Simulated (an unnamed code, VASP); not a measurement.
Two plane-wave programs on Ti3WN4

The input INCAR:

```
PREC     = Accurate       # precision mode
ENCUT    = 600            # plane-wave cutoff, eV
EDIFF    = 1E-6           # SCF threshold, eV
ISMEAR   = 0              # smearing method
SIGMA    = 0.1            # smearing width, eV
LREAL    = F              # projectors in reciprocal space
LASPH    = T              # aspherical terms in the spheres
NELM     = 200            # most SCF steps
ALGO     = Normal         # electronic algorithm
ISIF     = 2              # what is computed and relaxed
LWAVE    = F              # write WAVECAR
LCHARG   = F              # write CHGCAR
ISPIN    = 2              # spin polarisation
MAGMOM   = -1 -1 1 0 0 0 0 0 # initial moments
LORBIT   = 11             # projections on sites
LMAXMIX  = 4              # l up to which the mixer works
GGA      = PE             # functional
NBANDS   = 49             # bands
GGA_COMPAT= F
```

File KPOINTS:

```
Automatic mesh
0
Gamma
  4 4 4
```

File POSCAR:

```
Ti3WN4
1.0
    4.6610243600      0.0000000000      0.0000000000
    0.0000000000      4.6610243600      0.0000000000
    0.0000000000      0.0000000000      4.6610243600
Ti W N
3 1 4
Direct
    0.0000000000      0.0000000000      0.5000000000
    0.5000000000      0.0000000000      0.0000000000
    0.0000000000      0.5000000000      0.0000000000
    0.5000000000      0.5000000000      0.5000000000
    0.5000000000      0.5000000000      0.0000000000
    0.0000000000      0.5000000000      0.5000000000
    0.5000000000      0.0000000000      0.5000000000
    0.0000000000      0.0000000000      0.0000000000
```

Input for the unnamed code:

```yaml
crystal:
  lattice:
    - [4.66102436, 0.0, 0.0]
    - [0.0, 4.66102436, 0.0]
    - [0.0, 0.0, 4.66102436]
  atoms:
    - { symbol: Ti, position: [0.0, 0.0, 0.5], spin: -1.0 }
    - { symbol: Ti, position: [0.5, 0.0, 0.0], spin: -1.0 }
    - { symbol: Ti, position: [0.0, 0.5, 0.0], spin: 1.0 }
    - { symbol: W, position: [0.5, 0.5, 0.5] }
    - { symbol: "N", position: [0.5, 0.5, 0.0] }
    - { symbol: "N", position: [0.0, 0.5, 0.5] }
    - { symbol: "N", position: [0.5, 0.0, 0.5] }
    - { symbol: "N", position: [0.0, 0.0, 0.0] }
basis:
  ecutwfc: 420
kpoints:
  mp_grid: { grid: [4, 4, 4] }
hamiltonian:
  xc: pbe
scf:
  occupations: { method: gaussian, width: 0.1 }
  lower_state_search: "off"
output:
  forces: true
  stress: true
  eigenvalues: true
  populations: true
magnetization:
  spin_polarized: true
```

Alike in both runs: task single point; functional PBE; k mesh 4 × 4 × 4; occupations gaussian, width 0.1 eV; collinear spin.

|  | VASP | unnamed code |
| --- | --- | --- |
| version | VASP 6.6.1 | unnamed code |
| potentials or method | VASP PAW PBE potentials, release 64 (Ti_sv, W_sv, N) | scalar-relativistic, plane waves, PAW |
| plane-wave cutoff (eV) | 600 | 420 |
| valence electrons in the cell | 70 | 70 |

```tsv
	VASP	unnamed code	unnamed code less VASP
gap on the k mesh at the Fermi level (eV)	none	none	-
net moment per atom (μB)	0.00	0.15	+0.154
size of the moment on the site where the two differ most (μB)	0.00	0.30	+0.302
```

The net moments are unlike, so the other rows may belong to different states. Site moments also hang on the region over which each program counts them. A gap of «none» marks a metal or a gap that the smearing closes. The unnamed code's warnings: seeded moment not kept.

Neither program's run includes spin-orbit coupling.

How long it took:

|  | unnamed code | VASP |
| --- | --- | --- |
| wall time | 31 s | not given |
| run on | 1 thread | 1 core |
| processor | Arm Neoverse V1 | virtual AMD Turin |
| launch command | `dft run input.yaml --threads 1 --pin off --max-ram 2560MiB --backend cpu --events-out ev --progress --plain --runs-dir out` | `mpirun -np 1 vasp_std > vasp.out` |

Each time is that of a single run on a host shared with other jobs, which can slow it. A time includes anything else that the run computed. The unnamed code was a development build.
